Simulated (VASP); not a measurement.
# InP in VASP: further runs

Runs on InP. Level: PBE+D3(BJ). Tasks: single point.

Program: VASP 6.6.1. These are calculated values, not measurements. Logs are shortened: lines on timing, memory, paths and dates and some standing lists are left out, and cuts for length are marked.

## Step 1: The cell of the first run

The cell holds a slab with vacuum, 4 atoms: a = 4.202 Å, b = 4.202 Å, c = 18.508 Å, α = 90.00°, β = 90.00°, γ = 120.00°.

## Step 2: Single point, PBE+D3(BJ)

The input, INCAR:

```
SYSTEM = InP
  PREC = Accurate
  ENCUT = 400
  EDIFF = 1E-6
  ISMEAR = 0
  SIGMA = 0.05
  LREAL = .FALSE.
  LASPH = .TRUE.
  NELM = 120
  ALGO = Normal
  ISIF = 2
  LWAVE = .FALSE.
  LCHARG = .TRUE.
  LDIPOL = .TRUE.
  IDIPOL = 3
  DIPOL = 0.5 0.5 0.380
  GGA = PE
  IVDW = 12
  LELF = .TRUE.
  LVHAR = .TRUE.
  LVACPOTAV = .TRUE.
  NBANDS = 26
  GGA_COMPAT = .FALSE.
  NELMDL = -8
```

The input, KPOINTS:

```
Automatic mesh
0
G
  9 9 1
  0 0 0
```

The input, POSCAR:

```
InP
1.0
    4.2024829624      0.0000000000      0.0000000000
   -2.1012414812      3.6394570044      0.0000000000
    0.0000000000      0.0000000000     18.5080511422
In P
2 2
Direct
    0.3333333333      0.6666666667      0.2703702044
    0.2222222222      1.4444444444      0.5169669712
    0.6666666667      0.3333333333      0.2431374306
    0.5555555556      1.1111111111      0.4897341974
```

Potentials or basis: VASP PAW PBE potentials, release 64 (In_d, P).

Started as:

```sh
> cat potpaw_PBE.64/In_d/POTCAR potpaw_PBE.64/P/POTCAR > POTCAR
> mpirun -np 1 vasp_std > vasp.out
```

OUTCAR:

```text
SYSTEM = InP
   PREC = Accurate
   ENCUT = 400
   EDIFF = 1E-6
   ISMEAR = 0
   LREAL = .FALSE.
   LASPH = .TRUE.
   NELM = 120
   ISIF = 2
   GGA = PE
   IVDW = 12
   NELMDL = -8
 IVDW          = 12

 ion  position               nearest neighbor table
   1  0.333  0.667  0.270-   3 2.48   3 2.48   3 2.48
   2  0.222  0.444  0.517-   4 2.48   4 2.48   4 2.48
   3  0.667  0.333  0.243-   1 2.48   1 2.48   1 2.48
   4  0.556  0.111  0.490-   2 2.48   2 2.48   2 2.48

  LATTYP: Found a hexagonal cell.
 ALAT       =     4.2024829624
 C/A-ratio  =     4.4040752355

  Lattice vectors:

 A1 = (   4.2024829624,   0.0000000000,   0.0000000000)
 A2 = (  -2.1012414812,   3.6394570044,   0.0000000000)
 A3 = (   0.0000000000,   0.0000000000,  18.5080511422)

Analysis of symmetry for initial positions (statically):
=====================================================================
 Subroutine PRICEL returns:
 Original cell was already a primitive cell.

 Routine SETGRP: Setting up the symmetry group for a
 hexagonal supercell.

 Subroutine GETGRP returns: Found  2 space group operations
 (whereof  2 operations were pure point group operations)
 out of a pool of 24 trial point group operations.

The static configuration has the point symmetry C_1h.

Analysis of symmetry for dynamics (positions and initial velocities):
=====================================================================
 Subroutine PRICEL returns:
 Original cell was already a primitive cell.

 Routine SETGRP: Setting up the symmetry group for a
 hexagonal supercell.

 Subroutine GETGRP returns: Found  2 space group operations
 (whereof  2 operations were pure point group operations)
 out of a pool of 24 trial point group operations.

The dynamic configuration has the point symmetry C_1h.

 Subroutine INISYM returns: Found  2 space group operations
 (whereof  2 operations are pure point group operations),
 and found     1 'primitive' translations

----------------------------------------------------------------------------------------

                                     Primitive cell

  volume of cell :     283.0761

  direct lattice vectors                    reciprocal lattice vectors
     4.202482962  0.000000000  0.000000000     0.237954564  0.137383131  0.000000000
    -2.101241481  3.639457004  0.000000000     0.000000000  0.274766263  0.000000000
     0.000000000  0.000000000 18.508051142     0.000000000  0.000000000  0.054030540

  length of vectors
     4.202482962  4.202482962 18.508051142     0.274766263  0.274766263  0.054030540

  position of ions in fractional coordinates (direct lattice)
     0.333333333  0.666666667  0.270370204
     0.222222222  0.444444444  0.516966971
     0.666666667  0.333333333  0.243137431
     0.555555556  0.111111111  0.489734197

  ion indices of the primitive-cell ions
   primitive index   ion index
                 1           1
                 2           2
                 3           3
                 4           4

----------------------------------------------------------------------------------------

 KPOINTS: Automatic mesh

Automatic generation of k-mesh.
 Grid dimensions read from file:
 generate k-points for:    9    9    1

 Generating k-lattice:

  Cartesian coordinates                     Fractional coordinates (reciprocal lattice)
     0.026439396  0.015264792  0.000000000     0.111111111  0.000000000  0.000000000
     0.000000000  0.030529585  0.000000000     0.000000000  0.111111111  0.000000000
     0.000000000  0.000000000  0.054030540     0.000000000  0.000000000  1.000000000

  Length of vectors
     0.030529585  0.030529585  0.054030540

  Shift w.r.t. Gamma in fractional coordinates (k-lattice)
     0.000000000  0.000000000  0.000000000

 Subroutine IBZKPT returns following result:
 ===========================================

 Found     25 irreducible k-points:

 Following reciprocal coordinates:
            Coordinates               Weight
  0.000000  0.000000  0.000000      1.000000
  0.111111  0.000000  0.000000      4.000000
  0.000000  0.111111  0.000000      2.000000
  0.222222  0.000000  0.000000      4.000000
  0.000000  0.222222  0.000000      2.000000
  0.333333  0.000000  0.000000      4.000000
[... 16 lines left out ...]
 -0.222222 -0.444444  0.000000      4.000000
  0.444444  0.333333  0.000000      4.000000
   k-points           NKPTS =     25   k-points in BZ     NKDIM =     25   number of bands    NBANDS=     26
   number of dos      NEDOS =    301   number of ions     NIONS =      4
   total plane-waves  NPLWV =  98784
   dimension x,y,z NGX =    28 NGY =   28 NGZ =  126
   dimension x,y,z NGXF=    56 NGYF=   56 NGZF=  252
   ions per type =               2   2
   NGX,Y,Z   is equivalent  to a cutoff of  11.08, 11.08, 11.32 a.u.
   NGXF,Y,Z  is equivalent  to a cutoff of  22.15, 22.15, 22.64 a.u.
 SYSTEM =  InP
   PREC   = accura    normal or accurate (medium, high low for compatibility)
   ISTART =      0    job   : 0-new  1-cont  2-samecut
   ICHARG =      2    charge: 1-file 2-atom 10-const
   ISPIN  =      1    spin polarized calculation?
   LNONCOLLINEAR =      F non collinear calculations
   LSORBIT =      F    spin-orbit coupling
   LASPH  =      T    aspherical Exc in radial PAW
   ENCUT  =  400.0 eV  29.40 Ry    5.42 a.u.   6.85  6.85 30.18*2*pi/ulx,y,z
   NELM   =    120;   NELMIN=  2; NELMDL= -8     # of ELM steps
   EDIFF  = 0.1E-05   stopping-criterion for ELM
   LREAL  =      F    real-space projection
   EDIFFG = 0.1E-04   stopping-criterion for IOM
   NSW    =      0    number of steps for IOM
   IBRION =     -1    ionic relax: 0-MD 1-quasi-New 2-CG
   NFREE  =      0    steps in history (QN), initial steepest desc. (CG)
   ISIF   =      2    stress and relaxation
   ISYM   =      2    0-nonsym 1-usesym 2-fastsym
   POTIM  = 0.5000    time-step for ionic-motion
   TEBEG  =    0.0;   TEEND  =   0.0 temperature during run
   PSTRESS=    0.0 pullay stress
   NELECT =      36.0000    total number of electrons
   NUPDOWN=      -1.0000    fix difference up-down
   EMIN   =  10.00;   EMAX   =-10.00  energy-range for DOS
   EFERMI =   0.00;   METHOD = LEGACY
   ISMEAR =     0;   SIGMA  =   0.05  broadening in eV -4-tet -1-fermi 0-gaus
   EFERMI_NEDOS =   21; number of points for ismear=-14 and -15
   IALGO  =     38    algorithm
   IMIX   =      4    mixing-type and parameters
     AMIX     =   0.40;   BMIX     =  1.00
     AMIX_MAG =   1.60;   BMIX_MAG =  1.00
  volume/ion in A,a.u.               =      70.77       477.57
  Fermi-wavevector in a.u.,A,eV,Ry     =   0.823268  1.555751  9.221624  0.677770
  Thomas-Fermi vector in A             =   1.934749
   LORBIT       =      0    0 simple, 1 ext, 2 COOP (PROOUT), +10 PAW based schemes
   GGA     = PE    functional components
   LHFCALC =     F    Hartree Fock is set to
   AEXX    =    0.0000 exact exchange contribution
   IVDW    =    12    specifies the selected vdW correction
   LEPSILON=     F    determine dielectric tensor
   LRPA    =     F    only Hartree local field effects (RPA)
 non-spin polarized calculation
 Gauss-broadening in eV      SIGMA  =   0.05
  energy-cutoff  :      400.00
  volume of cell :      283.08
 maximum number of plane-waves:      5169
   NGX = 13   NGY = 13   NGZ = 61

 number of electron      36.0000001 magnetization

 dipolmoment           0.000000      0.000000     -0.167018 electrons x Angstroem

 Free energy of the ion-electron system (eV)
  ---------------------------------------------------
  ext. energy  EPLUGINS =         0.00000000
  ---------------------------------------------------
  free energy    TOTEN  =       -15.08271325 eV

  energy without entropy =      -15.08264611  energy(sigma->0) =      -15.08267968

 E-fermi :  -1.0260     XC(G=0):  -4.2326

 val. band max:       -1.1124167167   @ k =   0.3333   0.3333   0.0000
 cond. band min:      -0.9487566566   @ k =   0.0000   0.0000   0.0000
 fundamental gap:      0.1636600601
 Fermi energy:        -1.0259709395

 k-point     1 :       0.0000    0.0000    0.0000
  band No.  band energies     occupation
      1     -16.2042      2.00000
      2     -16.0651      2.00000
      3     -16.0637      2.00000
      4     -15.9663      2.00000
      5     -15.9638      2.00000
      6     -15.2326      2.00000
[... 18 lines left out ...]
     25       3.2826      0.00000
     26       3.8583      0.00000

 k-point     2 :       0.1111    0.0000    0.0000
  band No.  band energies     occupation
      1     -16.1994      2.00000
      2     -16.0679      2.00000
      3     -16.0585      2.00000
      4     -15.9684      2.00000
      5     -15.9617      2.00000
      6     -15.2278      2.00000
[... 18 lines left out ...]
     25       3.3120      0.00000
     26       3.7235      0.00000

 k-point     3 :       0.0000    0.1111    0.0000
  band No.  band energies     occupation
      1     -16.1996      2.00000
      2     -16.0687      2.00000
      3     -16.0575      2.00000
      4     -15.9664      2.00000
      5     -15.9638      2.00000
      6     -15.2279      2.00000
[... 18 lines left out ...]
     25       3.3301      0.00000
     26       3.6974      0.00000

 k-point     4 :       0.2222    0.0000    0.0000
  band No.  band energies     occupation
      1     -16.1922      2.00000
      2     -16.0735      2.00000
      3     -16.0452      2.00000
      4     -15.9745      2.00000
      5     -15.9530      2.00000
      6     -15.2205      2.00000
[... 18 lines left out ...]
     25       4.1616      0.00000
     26       4.2756      0.00000
[... 496 lines left out ...]
      1     -16.1787      2.00000
      2     -16.0743      2.00000
      3     -16.0337      2.00000
      4     -15.9790      2.00000
      5     -15.9364      2.00000
      6     -15.2063      2.00000
[... 18 lines left out ...]
     25       4.8386      0.00000
     26       5.2748      0.00000

 k-point    23 :      -0.2222   -0.4444    0.0000
  band No.  band energies     occupation
      1     -16.1796      2.00000
      2     -16.0737      2.00000
      3     -16.0335      2.00000
      4     -15.9783      2.00000
      5     -15.9371      2.00000
      6     -15.2067      2.00000
[... 18 lines left out ...]
     25       4.8072      0.00000
     26       5.2134      0.00000

 k-point    24 :       0.4444    0.3333    0.0000
  band No.  band energies     occupation
      1     -16.1783      2.00000
      2     -16.0742      2.00000
      3     -16.0341      2.00000
      4     -15.9796      2.00000
      5     -15.9359      2.00000
      6     -15.2062      2.00000
[... 18 lines left out ...]
     25       4.8513      0.00000
     26       5.1209      0.00000

 [... further k-points ...]

------------------------ aborting loop because EDIFF is reached ----------------------------------------

 Edisp (eV)   -0.67878

 E8    (eV) :    -0.3093

  FORCE on cell =-STRESS in cart. coord.  units (eV):
  Direction    XX          YY          ZZ          XY          YZ          ZX
  --------------------------------------------------------------------------------------
  -------------------------------------------------------------------------------------
  Total      -0.20256    -0.20534    -0.32966     0.00000    -0.22169     0.00000
  in kB      -1.14645    -1.16220    -1.86581     0.00000    -1.25472     0.00000
  external pressure =       -1.39 kB  Pullay stress =        0.00 kB

 VOLUME and BASIS-vectors are now :
 -----------------------------------------------------------------------------
  energy-cutoff  :      400.00
  volume of cell :      283.08
      direct lattice vectors                 reciprocal lattice vectors
     4.202482962  0.000000000  0.000000000     0.237954564  0.137383131  0.000000000
    -2.101241481  3.639457004  0.000000000     0.000000000  0.274766263  0.000000000
     0.000000000  0.000000000 18.508051142     0.000000000  0.000000000  0.054030540

 POSITION                                       TOTAL-FORCE (eV/Angst)
 -----------------------------------------------------------------------------------
     -0.00000      2.42630      5.00403        -0.000000      0.011326      0.071684
      0.00000      1.61754      9.56805        -0.000000      0.013118     -0.004912
      2.10124      1.21315      4.50000        -0.000000      0.039930     -0.000953
      2.10124      0.40438      9.06403         0.000000     -0.064373     -0.065819
 -----------------------------------------------------------------------------------
    total drift:                                0.000002      0.000031      0.001970

  FREE ENERGIE OF THE ION-ELECTRON SYSTEM (eV)
  ---------------------------------------------------
  free  energy   TOTEN  =       -15.7614910921 eV

  energy  without entropy=      -15.7614239583  energy(sigma->0) =      -15.76145753

 vacuum level on the upper side and lower side of the slab         2.552         4.528
```

Run time: 6 min. Hardware: 1 thread of Intel Xeon 6975P-C, shared host; peak memory 0.37 GiB.

Results:

- Free energy: -15.7615 eV
- Largest force: 0.092 eV/Å
- Band gap on the k mesh: 0.16 eV, indirect (least direct gap 0.36 eV)
- Dispersion energy per atom: -0.170 eV

Forces in eV/Å, atoms in the order of the input:
```
In   0.000  0.011  0.072
In   0.000  0.013 -0.005
P    0.000  0.040 -0.001
P    0.000 -0.064 -0.066
```

Caveat: spin-orbit coupling is left out, which moves the levels of the heavy elements.

## Step 3: Single point, PBE+D3(BJ)

The input, INCAR:

```
SYSTEM = InP
PREC = Accurate ; ENCUT = 400
EDIFF = 1E-6 ; ISMEAR = 0
SIGMA = 0.05 ; LREAL = .FALSE.
LASPH = .TRUE. ; NELM = 120
ALGO = Normal ; ISIF = 2
LWAVE = .FALSE. ; LCHARG = .TRUE.
LDIPOL = .TRUE. ; IDIPOL = 3
DIPOL = 0.5 0.5 0.380 ; GGA = PE
IVDW = 12 ; LELF = .TRUE.
LVHAR = .TRUE. ; LVACPOTAV = .TRUE.
NBANDS = 26 ; GGA_COMPAT = .FALSE.
NELMDL = -8
```

KPOINTS is that of step 2.

The input, POSCAR:

```
InP
1.0
    4.2024829624      0.0000000000      0.0000000000
   -2.1012414812      3.6394570044      0.0000000000
    0.0000000000      0.0000000000     18.5080511422
In P
2 2
Direct
    0.3333333333      0.6666666667      0.2703702044
    0.4444444444      1.2222222222      0.5169669712
    0.6666666667      0.3333333333      0.2431374306
    0.7777777778      0.8888888889      0.4897341974
```

Potentials or basis: VASP PAW PBE potentials, release 64 (In_d, P).

Started as:

```sh
> cat potpaw_PBE.64/In_d/POTCAR potpaw_PBE.64/P/POTCAR > POTCAR
> mpirun -np 1 vasp_std > vasp.out
```

It took 5.5 min on 1 thread of Intel Xeon 6975P-C, shared host; peak memory 0.37 GiB.

The run converged. Its results:

```yaml
Free_energy: -15.7961 eV
Largest_force: 0.109 eV/Å
Band_gap_on_the_k_mesh: 0.28 eV, indirect (least direct gap 0.42 eV)
Dispersion_energy_per_atom: -0.170 eV
```

Forces on the atoms (eV/Å):
```
In   0.015  0.009  0.107
In   0.014  0.008 -0.059
P   -0.008 -0.004  0.032
P   -0.021 -0.012 -0.081
```

Levels at points of the mesh, in eV from the valence-band top:
```
           k point  band 15  band 16  band 17  band 18  band 19  band 20  band 21  band 22
(0.00, 0.00, 0.00)    -1.08    -1.07    -0.14    -0.14     0.28     1.19     2.64     4.08
```

Caveat: spin-orbit coupling is left out, which moves the levels of the heavy elements.

## Step 4: Single point, PBE+D3(BJ)

The input, INCAR:

```
SYSTEM = InP
  ALGO = Normal
  DIPOL = 0.5 0.5 0.380
  EDIFF = 1E-6
  ENCUT = 400
  GGA = PE
  GGA_COMPAT = .FALSE.
  IDIPOL = 3
  ISIF = 2
  ISMEAR = 0
  IVDW = 12
  LASPH = .TRUE.
  LCHARG = .FALSE.
  LDIPOL = .TRUE.
  LREAL = .FALSE.
  LWAVE = .FALSE.
  NBANDS = 26
  NELM = 120
  NELMDL = -8
  PREC = Accurate
  SIGMA = 0.05
```

The input, KPOINTS:

```
k-points
0
G
  9 9 1
  0 0 0
```

The input, POSCAR:

```
InP
1.0
    4.2024829624      0.0000000000      0.0000000000
   -2.1012414812      3.6394570044      0.0000000000
    0.0000000000      0.0000000000     18.5080511422
In P
2 2
Direct
    0.3333333333      0.6666666667      0.2703702044
    0.4444444444      1.8888888889      0.5169669712
    0.6666666667      0.3333333333      0.2431374306
    0.7777777778      1.5555555556      0.4897341974
```

Started as:

```sh
> cat potpaw_PBE.64/In_d/POTCAR potpaw_PBE.64/P/POTCAR > POTCAR
> mpirun -np 1 vasp_std > vasp.out
```

It took 4.6 min on 1 thread of Intel Xeon 6975P-C, shared host; peak memory 0.36 GiB.

The run converged. Its results:

| Item | Value |
| --- | --- |
| Free energy | -15.7578 eV |
| Largest force | 0.070 eV/Å |
| Band gap on the k mesh | 0.20 eV, indirect (least direct gap 0.40 eV) |
| Dispersion energy per atom | -0.170 eV |

Forces in eV/Å, atoms in the order of the input:
```
In   0.000  0.002  0.062
In   0.000  0.000 -0.005
P    0.000 -0.040  0.001
P    0.000  0.039 -0.058
```

Levels at points of the mesh, in eV from the valence-band top:
```csv
k point,band 16,band 17,band 18,band 19,band 20,band 21
"(0.00, 0.00, 0.00)",-1.14,-0.20,-0.20,0.20,1.14,2.59
```

Caveat: spin-orbit coupling is left out, which moves the levels of the heavy elements.

(Continued in part 2 of 2.)
